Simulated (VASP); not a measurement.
# AlN (P6_3mc) in VASP: further runs, part 2 of 3

VASP 6.6.1. Earlier steps stand in the parts before.

### 3 Relaxation of cell and atoms, LDA, target pressure 40 GPa, at which the enthalpy is minimised

This run uses another cell than the first one, of 10.45 Å³/atom.

Input file INCAR:

```
  PREC = Accurate
  ENCUT = 600
  EDIFF = 1E-7
  ISMEAR = 0
  SIGMA = 0.01
  LREAL = F
  LASPH = T
  NELM = 120
  ALGO = Normal
  ISIF = 3
  LWAVE = F
  LCHARG = F
  GGA = CA
  IBRION = 2
  NSW = 80
  EDIFFG = -0.01
  PSTRESS = 400.0
  GGA_COMPAT = F
  NELMIN = 4
```

Input file KPOINTS:

```
Automatic mesh
0
Gamma
  8 8 5
```

Input file POSCAR:

```
AlN
1.0
    3.1130000000      0.0000000000      0.0000000000
   -1.5565000000      2.6959370000      0.0000000000
    0.0000000000      0.0000000000      4.9810000000
Al N
2 2
Direct
    0.3333333333      0.6666666667      0.0000000000
    0.6666666667      0.3333333333      0.5000000000
    0.3333333333      0.6666666667      0.3800000000
    0.6666666667      0.3333333333      0.8800000000
```

Potentials or basis: VASP PAW LDA potentials, release 64 (Al, N).

Launch:

```
$ cat potpaw_LDA.64/Al/POTCAR potpaw_LDA.64/N/POTCAR > POTCAR
$ mpirun -np 1 vasp_std > vasp.out
```

OUTCAR:

```text
PREC = Accurate
   ENCUT = 600
   EDIFF = 1E-7
   ISMEAR = 0
   LREAL = F
   LASPH = T
   NELM = 120
   ISIF = 3
   GGA = CA
   IBRION = 2
   NSW = 80
   EDIFFG = -0.01
   PSTRESS = 400.0
   NELMIN = 4

 ion  position               nearest neighbor table
   1  0.333  0.667  0.000-   3 1.89   4 1.89   4 1.89   4 1.89   2 3.07   2 3.07   2 3.07   2 3.07
                             2 3.07   2 3.07
   2  0.667  0.333  0.500-   4 1.89   3 1.89   3 1.89   3 1.89   1 3.07   1 3.07   1 3.07   1 3.07
                             1 3.07   1 3.07
   3  0.333  0.667  0.380-   1 1.89   2 1.89   2 1.89   2 1.89
   4  0.667  0.333  0.880-   2 1.89   1 1.89   1 1.89   1 1.89

  LATTYP: Found a hexagonal cell.
 ALAT       =     3.1130000000
 C/A-ratio  =     1.6000642467

  Lattice vectors:

 A1 = (   3.1130000000,   0.0000000000,   0.0000000000)
 A2 = (  -1.5565000000,   2.6959370000,   0.0000000000)
 A3 = (   0.0000000000,   0.0000000000,   4.9810000000)

Analysis of symmetry for initial positions (statically):
=====================================================================
 Subroutine PRICEL returns:
 Original cell was already a primitive cell.

 Routine SETGRP: Setting up the symmetry group for a
 hexagonal supercell.

 Subroutine GETGRP returns: Found 12 space group operations
 (whereof  6 operations were pure point group operations)
 out of a pool of 24 trial point group operations.

The static configuration has the point symmetry C_3v.
 The point group associated with its full space group is C_6v.
[... 211 lines left out ...]

 val. band max:       11.0877223401   @ k =   0.0000   0.0000   0.0000
 cond. band min:      16.2551593063   @ k =   0.3750   0.2500   0.0000
 fundamental gap:      5.1674369661
 Fermi energy:        11.2104036154

 k-point     1 :       0.0000    0.0000    0.0000
  band No.  band energies     occupation
      1      -7.0544      2.00000
      2      -3.1380      2.00000
      3       2.7007      2.00000
      4      10.1114      2.00000
      5      10.1114      2.00000
      6      10.7706      2.00000
      7      10.7706      2.00000
      8      11.0877      2.00000
      9      19.8908      0.00000
     10      22.1354      0.00000
     11      25.3755      0.00000
     12      25.3845      0.00000
[... 420 lines left out ...]
  energy  without entropy=      -32.3594970076  energy(sigma->0) =      -32.35949701

  enthalpy is  TOTEN    =       -23.3666780914 eV   P V=        8.9928189162

[... ionic steps 4 to 9 ...]

--------------------------------------- Ionic step       10  -------------------------------------------

 number of electron      16.0000000 magnetization

------------------------ aborting loop because EDIFF is reached ----------------------------------------
[... 75 lines left out ...]
--------------------------------------- Ionic step       12  -------------------------------------------

 number of electron      16.0000000 magnetization

 Free energy of the ion-electron system (eV)
  ---------------------------------------------------
  ext. energy  EPLUGINS =         0.00000000
  ---------------------------------------------------
  free energy    TOTEN  =       -32.22852550 eV

  energy without entropy =      -32.22852550  energy(sigma->0) =      -32.22852550

 E-fermi :   7.8783     XC(G=0): -11.9809

 val. band max:        7.7688038899   @ k =   0.0000   0.0000   0.0000
 cond. band min:      12.8497433362   @ k =   0.3750   0.2500   0.0000
 fundamental gap:      5.0809394464
 Fermi energy:         7.8783132046

 k-point     1 :       0.0000    0.0000    0.0000
  band No.  band energies     occupation
      1      -8.5009      2.00000
      2      -5.6186      2.00000
      3       0.8323      2.00000
      4       6.5206      2.00000
      5       6.5206      2.00000
      6       7.2691      2.00000
      7       7.2691      2.00000
      8       7.7688      2.00000
      9      13.3674      0.00000
     10      15.4658      0.00000
     11      19.5359      0.00000
     12      19.6250      0.00000
[... 380 lines left out ...]
  energy  without entropy=      -32.2285255016  energy(sigma->0) =      -32.22852550

  enthalpy is  TOTEN    =       -23.3829431170 eV   P V=        8.8455823846

 reached required accuracy - stopping structural energy minimisation
```

CONTCAR:

```text
AlN
   1.00000000000000
     2.9641226805059477    0.0000000000000000    0.0000000000000000
    -1.4820613402529739    2.5670053920695857   -0.0000000000000000
     0.0000000000000000    0.0000000000000000    4.6564406017386943
  Al              N
     2     2
Direct
     0.3333333332999970    0.6666666667000030    0.9961794710039507
     0.6666666667000030    0.3333333332999970    0.4961794710039506
     0.3333333332999970    0.6666666667000030    0.3838205289960520
     0.6666666667000030    0.3333333332999970    0.8838205289960519

  0.00000000E+00  0.00000000E+00  0.00000000E+00
  0.00000000E+00  0.00000000E+00  0.00000000E+00
  0.00000000E+00  0.00000000E+00  0.00000000E+00
  0.00000000E+00  0.00000000E+00  0.00000000E+00
```

It took 82 s on 1 thread of Intel Xeon (Emerald Rapids), shared host; peak memory 0.16 GiB.

What came out:

```yaml
Free_energy: -32.2285 eV
Relaxed_volume: 8.86 Å³/atom
Relaxed_cell: a = 2.964 Å, b = 2.964 Å, c = 4.656 Å, α = 90.00°, β = 90.00°, γ = 120.00°
Space_group_after_relaxing_to_0.1_Å: P6_3mc (No. 186)
Energy_change_on_relaxing_the_run_minimises_the_enthalpy: +150.6 meV/atom
Ionic_steps: 12
Pressure_after_relaxing: 40.1 GPa
Largest_force_after_relaxing: 0.006 eV/Å
Band_gap_on_the_k_mesh: 5.08 eV (least direct gap 5.60 eV)
```

Forces on the atoms (eV/Å):
```
Al   0.000  0.000 -0.006
Al   0.000  0.000 -0.006
N    0.000  0.000  0.006
N    0.000  0.000  0.006
```

The path:
```csv
step,energy change (eV),largest force (eV/Å),pressure (GPa),volume (Å³)
1,0.0000,0.1194,-4.18,41.80
2,6.5024,0.0601,206.61,26.68
3,0.4714,0.1543,34.89,36.02
4,0.5653,0.1531,38.84,35.61
5,0.5944,0.1528,40.03,35.49
6,0.5934,0.0132,40.00,35.48
7,0.5952,0.1154,39.96,35.47
8,0.5955,0.0448,39.91,35.46
9,0.5970,0.0140,39.88,35.45
10,0.5971,0.0167,39.88,35.45
11,0.6001,0.0103,39.98,35.44
12,0.6023,0.0058,40.06,35.43
```

Final structure:
```yaml
crystal:
  lattice:
    - [2.96412, 0.00000, 0.00000]
    - [-1.48206, 2.56701, 0.00000]
    - [0.00000, 0.00000, 4.65644]
  atoms:
    - { symbol: Al, position: [0.33333, 0.66667, 0.99618] }
    - { symbol: Al, position: [0.66667, 0.33333, 0.49618] }
    - { symbol: N, position: [0.33333, 0.66667, 0.38382] }
    - { symbol: N, position: [0.66667, 0.33333, 0.88382] }
```

Levels at points of the mesh, in eV from the valence-band top:
```csv
k point,band 4,band 5,band 6,band 7,band 8,band 9,band 10,band 11,band 12
"(0.00, 0.00, 0.00)",-1.25,-1.25,-0.50,-0.50,0.00,5.60,7.70,11.77,11.86
"(0.50, 0.00, 0.00)",-4.71,-3.93,-2.62,-2.17,-0.93,5.98,6.02,9.34,11.21
```

Caveat: the cell is relaxed towards a set pressure, so the run minimises the enthalpy, not the energy; the volume moved by over 15 % at a fixed basis, so the end points are rough.

(Part 2 of 3 ends here.)
